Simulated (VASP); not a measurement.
# LaH (P3_1) in VASP: single point with PBE

Aim: the single point of LaH with PBE.

All numbers are computed with VASP 6.6.1; they aren't measurements. Logs are shortened: lines on timing, memory, paths and dates and some standing lists are left out, and cuts for length are marked.

## 1. The cell of the first run

It takes space group P3_1 (No. 144, trigonal). Conventional cell: a = 6.045 Å, b = 6.045 Å, c = 3.927 Å, α = 90.00°, β = 90.00°, γ = 120.00°. La (site symmetry 1) has 4 H at 2.42 to 2.45 Å within 3.2 Å. Within 3.2 Å of H (site symmetry 1) lie 4 La at 2.42 to 2.45 Å.

The cell was generated, and may not be a known phase.

## 2. Single point, PBE

INCAR reads:

```
PREC = Accurate
ENCUT = 500
EDIFF = 1E-6
ISMEAR = 0
SIGMA = 0.2
LREAL = False
LASPH = True
NELM = 200
ALGO = Normal
ISIF = 2
LWAVE = False
LCHARG = True
GGA = PE
LELF = True
LVHAR = True
NBANDS = 27
GGA_COMPAT = False
LMAXMIX = 6
```

KPOINTS reads:

```
Automatic mesh
0
Gamma
  4 4 4
```

POSCAR reads:

```
LaH
1.0
    6.0450539294      0.0000000000      0.0000000000
   -3.0225269647      5.2351702701      0.0000000000
    0.0000000000      0.0000000000      3.9268044987
La H
3 3
Direct
    0.0031143855      0.6690677749      0.7685811896
    0.3309322251      0.3340466106      0.1019145229
    0.6659533894      0.9968856145      0.4352478562
    0.2370022718      0.9050094979      0.2688832071
    0.0949905021      0.3319927739      0.6022165404
    0.6680072261      0.7629977282      0.9355498738
```

Potentials or basis: VASP PAW PBE potentials, release 64 (La, H).

Launch:

```bash
> cat potpaw_PBE.64/La/POTCAR potpaw_PBE.64/H/POTCAR > POTCAR
> mpirun -np 1 vasp_std > vasp.out
```

OUTCAR:

```text
PREC = Accurate
   ENCUT = 500
   EDIFF = 1E-6
   ISMEAR = 0
   LREAL = False
   LASPH = True
   NELM = 200
   ISIF = 2
   GGA = PE

 ion  position               nearest neighbor table
   1  0.003  0.669  0.769-
   2  0.331  0.334  0.102-
   3  0.666  0.997  0.435-
   4  0.237  0.905  0.269-
   5  0.095  0.332  0.602-
   6  0.668  0.763  0.936-

  LATTYP: Found a hexagonal cell.
 ALAT       =     6.0450539294
 C/A-ratio  =     0.6495896554

  Lattice vectors:

 A1 = (   6.0450539294,   0.0000000000,   0.0000000000)
 A2 = (  -3.0225269647,   5.2351702701,   0.0000000000)
 A3 = (   0.0000000000,   0.0000000000,   3.9268044987)

Analysis of symmetry for initial positions (statically):
=====================================================================
 Subroutine PRICEL returns:
 Original cell was already a primitive cell.

 Routine SETGRP: Setting up the symmetry group for a
 hexagonal supercell.

 Subroutine GETGRP returns: Found  3 space group operations
 (whereof  1 operations were pure point group operations)
 out of a pool of 24 trial point group operations.

The static configuration has the point symmetry C_1 .
 The point group associated with its full space group is C_3 .

Analysis of symmetry for dynamics (positions and initial velocities):
=====================================================================
 Subroutine PRICEL returns:
 Original cell was already a primitive cell.

 Routine SETGRP: Setting up the symmetry group for a
 hexagonal supercell.

 Subroutine GETGRP returns: Found  3 space group operations
 (whereof  1 operations were pure point group operations)
 out of a pool of 24 trial point group operations.

The dynamic configuration has the point symmetry C_1 .
 The point group associated with its full space group is C_3 .

 Subroutine INISYM returns: Found  3 space group operations
 (whereof  1 operations are pure point group operations),
 and found     1 'primitive' translations

----------------------------------------------------------------------------------------

                                     Primitive cell

  volume of cell :     124.2711

  direct lattice vectors                    reciprocal lattice vectors
     6.045053929  0.000000000  0.000000000     0.165424496  0.095507877  0.000000000
    -3.022526965  5.235170270  0.000000000     0.000000000  0.191015755  0.000000000
     0.000000000  0.000000000  3.926804499     0.000000000  0.000000000  0.254659991

  length of vectors
     6.045053929  6.045053929  3.926804499     0.191015755  0.191015755  0.254659991

  position of ions in fractional coordinates (direct lattice)
     0.003114385  0.669067775  0.768581190
     0.330932225  0.334046611  0.101914523
     0.665953389  0.996885615  0.435247856
     0.237002272  0.905009498  0.268883207
     0.094990502  0.331992774  0.602216540
     0.668007226  0.762997728  0.935549874

  ion indices of the primitive-cell ions
   primitive index   ion index
                 1           1
                 2           2
                 3           3
                 4           4
                 5           5
                 6           6

----------------------------------------------------------------------------------------

 KPOINTS: Automatic mesh

Automatic generation of k-mesh.
 Grid dimensions read from file:
 generate k-points for:    4    4    4

 Generating k-lattice:

  Cartesian coordinates                     Fractional coordinates (reciprocal lattice)
     0.041356124  0.023876969  0.000000000     0.250000000  0.000000000  0.000000000
     0.000000000  0.047753939  0.000000000     0.000000000  0.250000000  0.000000000
     0.000000000  0.000000000  0.063664998     0.000000000  0.000000000  0.250000000

  Length of vectors
     0.047753939  0.047753939  0.063664998

  Shift w.r.t. Gamma in fractional coordinates (k-lattice)
     0.000000000  0.000000000  0.000000000

 Subroutine IBZKPT returns following result:
 ===========================================

 Found     14 irreducible k-points:

 Following reciprocal coordinates:
            Coordinates               Weight
  0.000000  0.000000  0.000000      1.000000
  0.250000 -0.000000  0.000000      6.000000
  0.500000 -0.000000  0.000000      3.000000
  0.250000  0.250000  0.000000      6.000000
  0.000000  0.000000  0.250000      2.000000
  0.250000 -0.000000  0.250000      6.000000
  0.000000  0.250000  0.250000      6.000000
  0.500000 -0.000000  0.250000      6.000000
  0.250000  0.250000  0.250000      6.000000
 -0.250000  0.500000  0.250000      6.000000
  0.000000  0.000000  0.500000      1.000000
  0.250000 -0.000000  0.500000      6.000000
  0.500000 -0.000000  0.500000      3.000000
  0.250000  0.250000  0.500000      6.000000
   k-points           NKPTS =     14   k-points in BZ     NKDIM =     14   number of bands    NBANDS=     27
   number of dos      NEDOS =    301   number of ions     NIONS =      6
   total plane-waves  NPLWV =  69120
   dimension x,y,z NGX =    48 NGY =   48 NGZ =   30
   dimension x,y,z NGXF=    96 NGYF=   96 NGZF=   60
   ions per type =               3   3
   NGX,Y,Z   is equivalent  to a cutoff of  13.20, 13.20, 12.70 a.u.
   NGXF,Y,Z  is equivalent  to a cutoff of  26.40, 26.40, 25.40 a.u.
 SYSTEM =  unknown system
   PREC   = accura    normal or accurate (medium, high low for compatibility)
   ISTART =      0    job   : 0-new  1-cont  2-samecut
   ICHARG =      2    charge: 1-file 2-atom 10-const
   ISPIN  =      1    spin polarized calculation?
   LNONCOLLINEAR =      F non collinear calculations
   LSORBIT =      F    spin-orbit coupling
   LASPH  =      T    aspherical Exc in radial PAW
   ENCUT  =  500.0 eV  36.75 Ry    6.06 a.u.  11.02 11.02  7.16*2*pi/ulx,y,z
   NELM   =    200;   NELMIN=  2; NELMDL= -5     # of ELM steps
   EDIFF  = 0.1E-05   stopping-criterion for ELM
   LREAL  =      F    real-space projection
   EDIFFG = 0.1E-04   stopping-criterion for IOM
   NSW    =      0    number of steps for IOM
   IBRION =     -1    ionic relax: 0-MD 1-quasi-New 2-CG
   NFREE  =      0    steps in history (QN), initial steepest desc. (CG)
   ISIF   =      2    stress and relaxation
   ISYM   =      2    0-nonsym 1-usesym 2-fastsym
   POTIM  = 0.5000    time-step for ionic-motion
   TEBEG  =    0.0;   TEEND  =   0.0 temperature during run
   PSTRESS=    0.0 pullay stress
   NELECT =      36.0000    total number of electrons
   NUPDOWN=      -1.0000    fix difference up-down
   EMIN   =  10.00;   EMAX   =-10.00  energy-range for DOS
   EFERMI =   0.00;   METHOD = LEGACY
   ISMEAR =     0;   SIGMA  =   0.20  broadening in eV -4-tet -1-fermi 0-gaus
   EFERMI_NEDOS =   21; number of points for ismear=-14 and -15
   IALGO  =     38    algorithm
   IMIX   =      4    mixing-type and parameters
     AMIX     =   0.40;   BMIX     =  1.00
     AMIX_MAG =   1.60;   BMIX_MAG =  1.00
  volume/ion in A,a.u.               =      20.71       139.77
  Fermi-wavevector in a.u.,A,eV,Ry     =   1.083226  2.047000 15.964772  1.173378
  Thomas-Fermi vector in A             =   2.219286
   LORBIT       =      0    0 simple, 1 ext, 2 COOP (PROOUT), +10 PAW based schemes
   GGA     = PE    functional components
   LHFCALC =     F    Hartree Fock is set to
   AEXX    =    0.0000 exact exchange contribution
   IVDW    =     0    specifies the selected vdW correction
   LEPSILON=     F    determine dielectric tensor
   LRPA    =     F    only Hartree local field effects (RPA)
 non-spin polarized calculation
 Gauss-broadening in eV      SIGMA  =   0.20
  energy-cutoff  :      500.00
  volume of cell :      124.27
 maximum number of plane-waves:      3172
 NGX is ok and might be reduce to    48
   NGX = 23   NGY = 23   NGZ = 15

 number of electron      35.9999999 magnetization

 Free energy of the ion-electron system (eV)
  ---------------------------------------------------
  ext. energy  EPLUGINS =         0.00000000
  ---------------------------------------------------
  free energy    TOTEN  =       -26.69012665 eV

  energy without entropy =      -26.58096249  energy(sigma->0) =      -26.63554457

 E-fermi :   7.1076     XC(G=0):  -9.4651

 val. band max:        7.0994371904   @ k =   0.0000   0.0000   0.5000
 cond. band min:       7.1325234861   @ k =   0.5000  -0.0000   0.0000
 fundamental gap:      0.0330862956
 Fermi energy:         7.1075855185

 k-point     1 :       0.0000    0.0000    0.0000
  band No.  band energies     occupation
      1     -25.7926      2.00000
      2     -25.6094      2.00000
      3     -25.6094      2.00000
      4      -9.7803      2.00000
      5      -9.7803      2.00000
      6      -9.7302      2.00000
[... 19 lines left out ...]
     26       8.8507      0.00000
     27       8.8672      0.00000

 k-point     2 :       0.2500   -0.0000    0.0000
  band No.  band energies     occupation
      1     -25.7621      2.00000
      2     -25.6302      2.00000
      3     -25.6204      2.00000
      4     -10.0019      2.00000
      5      -9.8911      2.00000
      6      -9.4365      2.00000
[... 19 lines left out ...]
     26       8.7861      0.00000
     27       8.8509      0.00000

 k-point     3 :       0.5000   -0.0000    0.0000
  band No.  band energies     occupation
      1     -25.6960      2.00000
      2     -25.6880      2.00000
      3     -25.6298      2.00000
      4     -10.0975      2.00000
      5      -9.6793      2.00000
      6      -9.6192      2.00000
[... 294 lines left out ...]
      1     -25.6610      2.00000
      2     -25.6190      2.00000
      3     -25.6151      2.00000
      4     -10.0741      2.00000
      5      -9.7970      2.00000
      6      -9.7500      2.00000
[... 19 lines left out ...]
     26       8.7733      0.00000
     27       8.9140      0.00000

 k-point    14 :       0.2500    0.2500    0.5000
  band No.  band energies     occupation
      1     -25.6475      2.00000
      2     -25.6454      2.00000
      3     -25.6021      2.00000
      4     -10.0146      2.00000
      5      -9.9369      2.00000
      6      -9.8567      2.00000
[... 19 lines left out ...]
     26       8.9091      0.00000
     27       8.9446      0.00000

------------------------ aborting loop because EDIFF is reached ----------------------------------------

  FORCE on cell =-STRESS in cart. coord.  units (eV):
  Direction    XX          YY          ZZ          XY          YZ          ZX
  --------------------------------------------------------------------------------------
  -------------------------------------------------------------------------------------
  Total        0.0554391      0.0554391     -0.2568238     -0.0000000      0.0000000     -0.0000000
  in kB        0.7147536      0.7147536     -3.3111244     -0.0000005      0.0000000     -0.0000000
  external PRESSURE =      -0.6272057 kB  Pullay stress =       0.0000000 kB

 VOLUME and BASIS-vectors are now :
 -----------------------------------------------------------------------------
  energy-cutoff  :      500.00
  volume of cell :      124.27
      direct lattice vectors                 reciprocal lattice vectors
     6.045053929  0.000000000  0.000000000     0.165424496  0.095507877  0.000000000
    -3.022526965  5.235170270  0.000000000     0.000000000  0.191015755  0.000000000
     0.000000000  0.000000000  3.926804499     0.000000000  0.000000000  0.254659991

 POSITION                                       TOTAL-FORCE (eV/Angst)
 -----------------------------------------------------------------------------------
     -2.00345      3.50268      3.01807         0.009915      0.021832      0.001444
      0.99084      1.74879      0.40020        -0.023864     -0.002329      0.001444
      1.01261      5.21887      1.70913         0.013949     -0.019502      0.001444
     -1.30272      4.73788      1.05585         0.007481      0.005684     -0.001444
     -0.42923      1.73804      2.36479        -0.008663      0.003636     -0.001444
      1.73196      3.99442      3.67372         0.001182     -0.009320     -0.001444
 -----------------------------------------------------------------------------------
    total drift:                               -0.000000      0.000000      0.001306

  FREE ENERGIE OF THE ION-ELECTRON SYSTEM (eV)
  ---------------------------------------------------
  free  energy   TOTEN  =       -26.6901266506 eV

  energy  without entropy=      -26.5809624868  energy(sigma->0) =      -26.63554457
```

Run time: 66 s. Hardware: 1 thread of Intel Xeon 8481C, shared host; peak memory 0.26 GiB.

Results:

```
Free energy            : -26.6901 eV
Pressure               : -0.1 GPa
Largest force          : 0.024 eV/Å
Band gap on the k mesh : zero (bands 18 and 19 overlap by 0.35 eV)
```

Forces in eV/Å, atoms in the order of the input:
```
La   0.010  0.022  0.001
La  -0.024 -0.002  0.001
La   0.014 -0.020  0.001
H    0.007  0.006 -0.001
H   -0.009  0.004 -0.001
H    0.001 -0.009 -0.001
```

Caveat: the k points lie up to 0.40 Å⁻¹ apart; spin-orbit coupling is left out, which moves the levels of the heavy elements.

The gap in the log of VASP goes by the Fermi energy; the results here count the filled bands.